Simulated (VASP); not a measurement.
# BaTiO3 (Pm-3m) in VASP: single point with PBEsol

Aim: the single point of BaTiO3 with PBEsol.

Program: VASP 6.6.1. These are calculated values, not measurements. Logs are shortened: lines on timing, memory, paths and dates and some standing lists are left out, and cuts for length are marked.

### 1 The cell of the first run

Symmetry: Pm-3m, No. 221, cubic system. Conventional cell: a = 3.970 Å, b = 3.970 Å, c = 3.970 Å, α = 90.00°, β = 90.00°, γ = 90.00°. Within 3.7 Å of Ba (site symmetry m-3m) lie 12 O at 2.81 Å and 8 Ti at 3.44 Å. Ti (site symmetry m-3m) has 6 O at 1.99 Å within 2.6 Å. O (site symmetry 4/mmm) has 2 Ti at 1.99 Å within 2.6 Å.

### 2 Single point, PBEsol

Contents of INCAR:

```
SYSTEM = BaTiO3
  PREC = Accurate
  ENCUT = 600
  EDIFF = 1E-6
  ISMEAR = 0
  SIGMA = 0.02
  LREAL = .FALSE.
  LASPH = .TRUE.
  NELM = 120
  ALGO = Normal
  ISIF = 2
  LWAVE = .FALSE.
  LCHARG = .FALSE.
  GGA = PS
  NBANDS = 28
  GGA_COMPAT = .FALSE.
```

Contents of KPOINTS:

```
Automatic mesh
0
G
  4 4 4
  0 0 0
```

Contents of POSCAR:

```
BaTiO3
1.0
    3.9701973830      0.0000000000      0.0000000000
    0.0000000000      3.9701973830      0.0000000000
    0.0000000000      0.0000000000      3.9703116526
Ba Ti O
1 1 3
Direct
    0.5000000000      0.5000000000      0.5825414600
    0.0000000000      0.0000000000      0.0825414600
    0.0000000000      0.5000000000      0.0825414600
    0.5000000000      0.0000000000      0.0825414600
    0.0000000000      0.0000000000      0.5825414600
```

Potentials or basis: VASP PAW PBE potentials, release 64 (Ba_sv, Ti_sv, O).

On the command line:

```bash
> cat potpaw_PBE.64/Ba_sv/POTCAR potpaw_PBE.64/Ti_sv/POTCAR potpaw_PBE.64/O/POTCAR > POTCAR
> mpirun -np 1 vasp_std > vasp.out
```

OUTCAR:

```text
SYSTEM = BaTiO3
   PREC = Accurate
   ENCUT = 600
   EDIFF = 1E-6
   ISMEAR = 0
   LREAL = .FALSE.
   LASPH = .TRUE.
   NELM = 120
   ISIF = 2
   GGA = PS

 ion  position               nearest neighbor table
   1  0.500  0.500  0.583-   5 2.81   5 2.81   5 2.81   5 2.81   4 2.81   4 2.81   4 2.81   4 2.81
                             3 2.81   3 2.81   3 2.81   3 2.81   2 3.44   2 3.44   2 3.44   2 3.44
   2  0.000  0.000  0.083-   3 1.99   4 1.99   3 1.99   4 1.99   5 1.99   5 1.99   1 3.44   1 3.44
                             1 3.44   1 3.44   1 3.44   1 3.44   1 3.44   1 3.44
   3  0.000  0.500  0.083-   2 1.99   2 1.99   1 2.81   1 2.81   1 2.81   1 2.81
   4  0.500  0.000  0.083-   2 1.99   2 1.99   1 2.81   1 2.81   1 2.81   1 2.81
   5  0.000  0.000  0.583-   2 1.99   2 1.99   1 2.81   1 2.81   1 2.81   1 2.81

  LATTYP: Found a simple tetragonal cell.
 ALAT       =     3.9701973830
 C/A-ratio  =     1.0000287818

  Lattice vectors:

 A1 = (   3.9701973830,   0.0000000000,   0.0000000000)
 A2 = (   0.0000000000,   3.9701973830,   0.0000000000)
 A3 = (   0.0000000000,   0.0000000000,   3.9703116526)

Analysis of symmetry for initial positions (statically):
=====================================================================
 Subroutine PRICEL returns:
 Original cell was already a primitive cell.

 Routine SETGRP: Setting up the symmetry group for a
 simple tetragonal supercell.

 Subroutine GETGRP returns: Found 16 space group operations
 (whereof  8 operations were pure point group operations)
 out of a pool of 16 trial point group operations.

The static configuration has the point symmetry C_4v.
 The point group associated with its full space group is D_4h.

Analysis of symmetry for dynamics (positions and initial velocities):
=====================================================================
 Subroutine PRICEL returns:
 Original cell was already a primitive cell.

 Routine SETGRP: Setting up the symmetry group for a
 simple tetragonal supercell.

 Subroutine GETGRP returns: Found 16 space group operations
 (whereof  8 operations were pure point group operations)
 out of a pool of 16 trial point group operations.

The dynamic configuration has the point symmetry C_4v.
 The point group associated with its full space group is D_4h.

 Subroutine INISYM returns: Found 16 space group operations
 (whereof  8 operations are pure point group operations),
 and found     1 'primitive' translations

----------------------------------------------------------------------------------------

                                     Primitive cell

  volume of cell :      62.5819

  direct lattice vectors                    reciprocal lattice vectors
     3.970197383  0.000000000  0.000000000     0.251876646  0.000000000  0.000000000
     0.000000000  3.970197383  0.000000000     0.000000000  0.251876646  0.000000000
     0.000000000  0.000000000  3.970311653     0.000000000  0.000000000  0.251869397

  length of vectors
     3.970197383  3.970197383  3.970311653     0.251876646  0.251876646  0.251869397

  position of ions in fractional coordinates (direct lattice)
     0.500000000  0.500000000  0.582541460
     0.000000000  0.000000000  0.082541460
     0.000000000  0.500000000  0.082541460
     0.500000000  0.000000000  0.082541460
     0.000000000  0.000000000  0.582541460

  ion indices of the primitive-cell ions
   primitive index   ion index
                 1           1
                 2           2
                 3           3
                 4           4
                 5           5

----------------------------------------------------------------------------------------

 KPOINTS: Automatic mesh

Automatic generation of k-mesh.
 Grid dimensions read from file:
 generate k-points for:    4    4    4

 Generating k-lattice:

  Cartesian coordinates                     Fractional coordinates (reciprocal lattice)
     0.062969161  0.000000000  0.000000000     0.250000000  0.000000000  0.000000000
     0.000000000  0.062969161  0.000000000     0.000000000  0.250000000  0.000000000
     0.000000000  0.000000000  0.062967349     0.000000000  0.000000000  0.250000000

  Length of vectors
     0.062969161  0.062969161  0.062967349

  Shift w.r.t. Gamma in fractional coordinates (k-lattice)
     0.000000000  0.000000000  0.000000000

 Subroutine IBZKPT returns following result:
 ===========================================

 Found     18 irreducible k-points:

 Following reciprocal coordinates:
            Coordinates               Weight
  0.000000  0.000000  0.000000      1.000000
  0.250000  0.000000  0.000000      4.000000
  0.500000  0.000000  0.000000      2.000000
  0.250000  0.250000  0.000000      4.000000
  0.500000  0.250000  0.000000      4.000000
  0.500000  0.500000  0.000000      1.000000
[... 10 lines left out ...]
  0.500000  0.250000  0.500000      4.000000
  0.500000  0.500000  0.500000      1.000000
   k-points           NKPTS =     18   k-points in BZ     NKDIM =     18   number of bands    NBANDS=     28
   number of dos      NEDOS =    301   number of ions     NIONS =      5
   total plane-waves  NPLWV =  32768
   dimension x,y,z NGX =    32 NGY =   32 NGZ =   32
   dimension x,y,z NGXF=    64 NGYF=   64 NGZF=   64
   ions per type =               1   1   3
   NGX,Y,Z   is equivalent  to a cutoff of  13.40, 13.40, 13.40 a.u.
   NGXF,Y,Z  is equivalent  to a cutoff of  26.80, 26.80, 26.80 a.u.
 SYSTEM =  BaTiO3
   PREC   = accura    normal or accurate (medium, high low for compatibility)
   ISTART =      0    job   : 0-new  1-cont  2-samecut
   ICHARG =      2    charge: 1-file 2-atom 10-const
   ISPIN  =      1    spin polarized calculation?
   LNONCOLLINEAR =      F non collinear calculations
   LSORBIT =      F    spin-orbit coupling
   LASPH  =      T    aspherical Exc in radial PAW
   ENCUT  =  600.0 eV  44.10 Ry    6.64 a.u.   7.93  7.93  7.93*2*pi/ulx,y,z
   NELM   =    120;   NELMIN=  2; NELMDL= -5     # of ELM steps
   EDIFF  = 0.1E-05   stopping-criterion for ELM
   LREAL  =      F    real-space projection
   EDIFFG = 0.1E-04   stopping-criterion for IOM
   NSW    =      0    number of steps for IOM
   IBRION =     -1    ionic relax: 0-MD 1-quasi-New 2-CG
   NFREE  =      0    steps in history (QN), initial steepest desc. (CG)
   ISIF   =      2    stress and relaxation
   ISYM   =      2    0-nonsym 1-usesym 2-fastsym
   POTIM  = 0.5000    time-step for ionic-motion
   TEBEG  =    0.0;   TEEND  =   0.0 temperature during run
   PSTRESS=    0.0 pullay stress
   NELECT =      40.0000    total number of electrons
   NUPDOWN=      -1.0000    fix difference up-down
   EMIN   =  10.00;   EMAX   =-10.00  energy-range for DOS
   EFERMI =   0.00;   METHOD = LEGACY
   ISMEAR =     0;   SIGMA  =   0.02  broadening in eV -4-tet -1-fermi 0-gaus
   EFERMI_NEDOS =   21; number of points for ismear=-14 and -15
   IALGO  =     38    algorithm
   IMIX   =      4    mixing-type and parameters
     AMIX     =   0.40;   BMIX     =  1.00
     AMIX_MAG =   1.60;   BMIX_MAG =  1.00
  volume/ion in A,a.u.               =      12.52        84.46
  Fermi-wavevector in a.u.,A,eV,Ry     =   1.410193  2.664878 27.057149  1.988644
  Thomas-Fermi vector in A             =   2.532172
   LORBIT       =      0    0 simple, 1 ext, 2 COOP (PROOUT), +10 PAW based schemes
   GGA     = PS    functional components
   LHFCALC =     F    Hartree Fock is set to
   AEXX    =    0.0000 exact exchange contribution
   IVDW    =     0    specifies the selected vdW correction
   LEPSILON=     F    determine dielectric tensor
   LRPA    =     F    only Hartree local field effects (RPA)
 non-spin polarized calculation
 Gauss-broadening in eV      SIGMA  =   0.02
  energy-cutoff  :      600.00
  volume of cell :       62.58
 maximum number of plane-waves:      2176
 NGX is ok and might be reduce to    32

 number of electron      39.9999987 magnetization

 Free energy of the ion-electron system (eV)
  ---------------------------------------------------
  ext. energy  EPLUGINS =         0.00000000
  ---------------------------------------------------
  free energy    TOTEN  =       -41.96487207 eV

  energy without entropy =      -41.96487207  energy(sigma->0) =      -41.96487207

 E-fermi :   3.9821     XC(G=0): -11.6461

 val. band max:        3.8843488467   @ k =   0.5000   0.5000   0.5000
 cond. band min:       5.6104399241   @ k =   0.0000   0.0000   0.0000
 fundamental gap:      1.7260910774
 Fermi energy:         3.9821275400

 k-point     1 :       0.0000    0.0000    0.0000
  band No.  band energies     occupation
      1     -52.4090      2.00000
      2     -28.7463      2.00000
      3     -28.7463      2.00000
      4     -28.7463      2.00000
      5     -20.8250      2.00000
      6     -12.9865      2.00000
[... 20 lines left out ...]
     27       8.8223      0.00000
     28      11.3384      0.00000

 k-point     2 :       0.2500    0.0000    0.0000
  band No.  band energies     occupation
      1     -52.4083      2.00000
      2     -28.7767      2.00000
      3     -28.7451      2.00000
      4     -28.7451      2.00000
      5     -20.7557      2.00000
      6     -13.0847      2.00000
[... 20 lines left out ...]
     27       9.9996      0.00000
     28      12.3170      0.00000

 k-point     3 :       0.5000    0.0000    0.0000
  band No.  band energies     occupation
      1     -52.4077      2.00000
      2     -28.8068      2.00000
      3     -28.7439      2.00000
      4     -28.7439      2.00000
      5     -20.6842      2.00000
      6     -13.2728      2.00000
[... 20 lines left out ...]
     27      11.5183      0.00000
     28      12.1159      0.00000

 k-point     4 :       0.2500    0.2500    0.0000
  band No.  band energies     occupation
      1     -52.4077      2.00000
      2     -28.7756      2.00000
      3     -28.7745      2.00000
      4     -28.7439      2.00000
      5     -20.6991      2.00000
      6     -12.9759      2.00000
[... 392 lines left out ...]
     27      12.2425      0.00000
     28      12.2514      0.00000

 k-point    17 :       0.5000    0.2500    0.5000
  band No.  band energies     occupation
      1     -52.4060      2.00000
      2     -28.8011      2.00000
      3     -28.8011      2.00000
      4     -28.7708      2.00000
      5     -20.5587      2.00000
      6     -12.3470      2.00000
[... 20 lines left out ...]
     27      12.0200      0.00000
     28      12.0202      0.00000

 k-point    18 :       0.5000    0.5000    0.5000
  band No.  band energies     occupation
      1     -52.4054      2.00000
      2     -28.7997      2.00000
      3     -28.7997      2.00000
      4     -28.7996      2.00000
      5     -20.5201      2.00000
      6     -12.0282      2.00000
[... 20 lines left out ...]
     27      11.8552      0.00000
     28      11.8557      0.00000

------------------------ aborting loop because EDIFF is reached ----------------------------------------

  FORCE on cell =-STRESS in cart. coord.  units (eV):
  Direction    XX          YY          ZZ          XY          YZ          ZX
  --------------------------------------------------------------------------------------
  -------------------------------------------------------------------------------------
  Total        0.7105729      0.7105729      0.7074913      0.0000000      0.0000000      0.0000000
  in kB       18.1915793     18.1915793     18.1126869      0.0000000      0.0000000      0.0000000
  external PRESSURE =      18.1652819 kB  Pullay stress =       0.0000000 kB

 VOLUME and BASIS-vectors are now :
 -----------------------------------------------------------------------------
  energy-cutoff  :      600.00
  volume of cell :       62.58
      direct lattice vectors                 reciprocal lattice vectors
     3.970197383  0.000000000  0.000000000     0.251876646  0.000000000  0.000000000
     0.000000000  3.970197383  0.000000000     0.000000000  0.251876646  0.000000000
     0.000000000  0.000000000  3.970311653     0.000000000  0.000000000  0.251869397

 POSITION                                       TOTAL-FORCE (eV/Angst)
 -----------------------------------------------------------------------------------
      1.98510      1.98510      2.31287         0.000000      0.000000     -0.000000
      0.00000      0.00000      0.32772         0.000000      0.000000     -0.000000
      0.00000      1.98510      0.32772         0.000000      0.000000      0.000000
      1.98510      0.00000      0.32772         0.000000      0.000000      0.000000
      0.00000      0.00000      2.31287         0.000000     -0.000000     -0.000000
 -----------------------------------------------------------------------------------
    total drift:                                0.000000     -0.000000     -0.000157

  FREE ENERGIE OF THE ION-ELECTRON SYSTEM (eV)
  ---------------------------------------------------
  free  energy   TOTEN  =       -41.9648720694 eV

  energy  without entropy=      -41.9648720694  energy(sigma->0) =      -41.96487207
```

Wall time 25 s (1 thread of Intel Xeon 8481C, shared host); peak memory 0.2 GiB.

What came out:

```yaml
Free_energy: -41.9649 eV
Pressure: 1.8 GPa
Band_gap_on_the_k_mesh: 1.73 eV (least direct gap 1.85 eV)
```

Caveat: the PAW data sets were made with another functional, which shifts forces and pressure a little; spin-orbit coupling is left out, which moves the levels of the heavy elements. A k mesh can miss the band edges.
